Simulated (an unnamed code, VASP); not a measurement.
# One calculation of Sr5AlO2, two programs

```
Sr Al O
1.0
     3.47000    0.00000    0.00000
     0.00000    3.47000    0.00000
     0.00000    0.00000   14.70000
Sr Al O
5 1 2
Direct
  0.50000 0.50000 0.16670
  0.50000 0.50000 0.83330
  0.50000 0.50000 0.50000
  0.00000 0.00000 0.66670
  0.00000 0.00000 0.33330
  0.00000 0.00000 0.00000
  0.50000 0.50000 0.33330
  0.50000 0.50000 0.66670
```

Alike in both runs: task relaxation of cell and atoms; functional PBE; k mesh 5 × 5 × 1; occupations gaussian, width 0.2 eV; no spin polarisation.

```csv
,VASP,unnamed code
version,VASP 6.6.1,unnamed code
potentials or method,"VASP PAW PBE potentials, release 64 (Sr_sv, Al, O), cutoff 600 eV","scalar-relativistic, plane waves, PAW"
valence electrons in the cell,65,65
```

|  | VASP | unnamed code | unnamed code less VASP |
| --- | --- | --- | --- |
| gap on the k mesh at the Fermi level, each at its own relaxed structure (eV) | none | none | - |
| relaxed volume (Å³/atom) | 27.23 | 26.97 | -0.262 |
| relaxed cell length with the largest relative difference (Å) | 14.505 | 14.767 | +0.2618 |

A gap of «none» marks a metal or a gap that the smearing closes.

The k mesh is coarse, so the values compare programs but aren't converged. Noted on VASP's run: the volume moved by over 15 %.

Time and hardware:

|  | VASP | unnamed code |
| --- | --- | --- |
| wall time | not given | 18 s |
| run on | 1 core | 1 thread |
| processor | Intel Xeon 8259CL | AMD EPYC 7R43 (Zen 3) |
| launch command | `mpirun -np 1 vasp_std > vasp.out` | `dft run input.yaml --threads 1 --pin off --max-ram 2560MiB --backend cpu --events-out ev --progress --plain --runs-dir out` |

Each run was timed once on a shared host, so it is rough. The unnamed code's time covers its whole relaxation, of 7 steps. The unnamed code was a development build. These times show the scale of the cost.
